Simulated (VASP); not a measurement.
A run of VASP 6.6.1 is set up as follows.

INCAR

```
PREC     = Accurate       # precision mode
ENCUT    = 500            # plane-wave cutoff, eV
EDIFF    = 1E-7           # SCF threshold, eV
ISMEAR   = 0              # smearing method
SIGMA    = 0.2            # smearing width, eV
LREAL    = F              # projectors in reciprocal space
LASPH    = T              # aspherical terms in the spheres
NELM     = 200            # most SCF steps
ALGO     = Normal         # electronic algorithm
ISIF     = 3              # what is computed and relaxed
LWAVE    = F              # write WAVECAR
LCHARG   = F              # write CHGCAR
GGA      = PE             # functional
IBRION   = 2              # ionic algorithm
NSW      = 36             # ionic steps
EDIFFG   = -0.08          # ionic threshold
GGA_COMPAT= F            
NELMIN   = 4            
LMAXMIX  = 6              # l up to which the mixer works
```

The input KPOINTS:

```
regular mesh
0
Gamma
  6 6 4
```

File POSCAR:

```
Pr2B
1.0
    4.1307833000      0.0000000000      0.0000000000
   -2.0653916500      3.5773632800      0.0000000000
    0.0000000000      0.0000000000      5.5792382300
Pr B
2 1
Direct
    0.3333333300      0.6666666700      0.4000000100
    0.6666666700      0.3333333300      0.5999999900
    0.0000000000      0.0000000000      0.0000000000
```

Potentials or basis: VASP PAW PBE potentials, release 64 (Pr_3, B), 4f in core.

The run is started by

```bash
$ cat potpaw_PBE.64/Pr_3/POTCAR potpaw_PBE.64/B/POTCAR > POTCAR
$ mpirun -np 1 vasp_std > vasp.out
```

(1) Estimate the space group after relaxing (to 0.1 Å).

(2) Estimate the band gap on the k mesh.

(3) What does it give for the relaxed volume?

(4) Predict the relaxed cell.

Results:

(1) P-3m1 (No. 164).

(2) zero (an odd number of electrons rules out a gap without spin polarisation).

(3) 28.78 Å³/atom.

(4) a = 3.860 Å, b = 3.860 Å, c = 6.690 Å, α = 90.00°, β = 90.00°, γ = 120.00°.

Caveat: a cell axis changed by over 15 % at a fixed basis, so the end point is rough; spin-orbit coupling is left out, which moves the levels of the heavy elements; the 4f electrons are frozen in the core, so they carry no moment and show no levels.

Cost: the PBE cell relaxation behind this (3 atoms in its input) needed 13 min of wall time on one MPI rank of Intel Xeon Platinum 8488C (Sapphire Rapids). The host was shared with other jobs.
